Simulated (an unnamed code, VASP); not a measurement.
# Two plane-wave programs on YbAsN4

```
N Yb As
1.0
    -3.53936    3.53936    3.10429
     3.53936   -3.53936    3.10429
     3.53936    3.53936   -3.10429
N Yb As
8 2 2
Direct
  0.72280 0.78360 0.93920
  0.78360 0.34440 0.06080
  0.34440 0.78360 0.56080
  0.78360 0.72280 0.43920
  0.27720 0.21640 0.06080
  0.21640 0.27720 0.56080
  0.65560 0.21640 0.43920
  0.21640 0.65560 0.93920
  0.87500 0.12500 0.75000
  0.12500 0.87500 0.25000
  0.62500 0.37500 0.25000
  0.37500 0.62500 0.75000
```

Alike in both runs: task single point; functional r2SCAN; k mesh 4 × 4 × 4; no spin polarisation.

```csv
,VASP,unnamed code
version,VASP 6.6.1,unnamed code
potentials or method,"VASP PAW PBE potentials, release 64 (N, Yb, As)",PAW plane waves
plane-wave cutoff (eV),520,500
occupations,"methfessel-paxton of order 1, width 0.0235 eV","cold, width 0.0235 eV"
valence electrons in the cell,98,118
```

|  | VASP | unnamed code | unnamed code less VASP |
| --- | --- | --- | --- |
| pressure (GPa) | 19.3 | 16.9 | -2.47 |
| traceless stress, the component that is largest in VASP (GPa) | 4.12 | 4.02 | -0.097 |
| rms of the force components (eV/Å) | 2.080 | 1.871 | -0.2081 |

VASP's potentials were made for PBE, not for r2SCAN. Atom by atom the forces differ by 0.208 eV/Å (rms over components). VASP's potentials hold 98 valence electrons a cell and the unnamed code's 118, so a difference there can come from the potentials and not from the codes.

Neither program's run includes spin-orbit coupling.

Cost of the runs:

- unnamed code: 176 s of wall time on 1 thread of an Arm Neoverse V1, started by `dft run input.yaml --threads 1 --pin off --max-ram 2560MiB --backend cpu --events-out ev --progress --plain --runs-dir out`.

Each time is that of a single run on a host shared with other jobs, which can slow it. A run may also have computed things that aren't shown. The unnamed code was a development build.
